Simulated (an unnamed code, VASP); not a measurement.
**Zn, level by level in two programs**

```
CELL_PARAMETERS angstrom
-1.56904 1.56904 1.56904
1.56904 -1.56904 1.56904
1.56904 1.56904 -1.56904
ATOMIC_POSITIONS crystal
Zn 0.00000 0.00000 0.00000
```

Single points on this cell with VASP 6.6.1 and the unnamed code. Each row is one pair of runs. Alike in all rows: spin: off; smearing: fermi-dirac, width 0.05 eV; VASP's potentials, cutoff: VASP PAW PBE potentials, release 64 (Zn), 520 eV.

```csv
level,k mesh,"unnamed code's potentials, cutoff","gap on the k mesh at the Fermi level (eV), VASP","gap on the k mesh at the Fermi level (eV), the unnamed code","pressure (GPa), VASP","pressure (GPa), the unnamed code"
HSE06,8 × 8 × 8,"unnamed-code PAW, 420 eV",none,none,-1.8,-1.8
r2SCANh,6 × 6 × 6,"unnamed-code PAW, 500 eV",none,none,-3.3,-3.6
B3LYP,6 × 6 × 6,"unnamed-code PAW, 420 eV",none,none,4.2,4.0
HF,6 × 6 × 6,"unnamed-code PAW, 420 eV",none,none,12.3,12.4
```

Pressure (GPa): the two programs differ by at most 0.27.

A gap of «none» marks a metal or a gap that the smearing closes.

The k mesh is coarse in some rows, so the values compare programs but aren't converged.

The unnamed code was a development build.
